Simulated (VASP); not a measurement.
AlAs, 2 atoms in the cell. The cell holds a slab with vacuum, 2 atoms: a = 3.998 Å, b = 3.998 Å, c = 24.600 Å, α = 90.00°, β = 90.00°, γ = 120.00°. 

* Program: VASP 6.6.1
* Task: single point
* Functional: LDA
* Potentials or basis: VASP PAW LDA potentials, release 64 (Al, As)
* Cutoff: 400 eV
* k mesh: 6 × 6 × 1
* Occupations: fermi-dirac, width 0.02 eV
* Spin: no spin polarisation
* Dipole correction: yes
* Further INCAR settings: ALGO = Normal; EDIFF = 1e-06; NBANDS = 11; NELMDL = -8

Potentials or basis: VASP PAW LDA potentials, release 64 (Al, As).

Launch:

```bash
$ cat potpaw_LDA.64/Al/POTCAR potpaw_LDA.64/As/POTCAR > POTCAR
$ mpirun -np 1 vasp_std > vasp.out
```

Hardware: 1 thread of Intel Xeon 8481C (shared host).

Question: How long does it take, and how much memory?

Answer: Wall time 47 s on 1 thread of Intel Xeon 8481C (shared host), peak memory 0.26 GiB. Counts: scf iterations 24, k points 7.
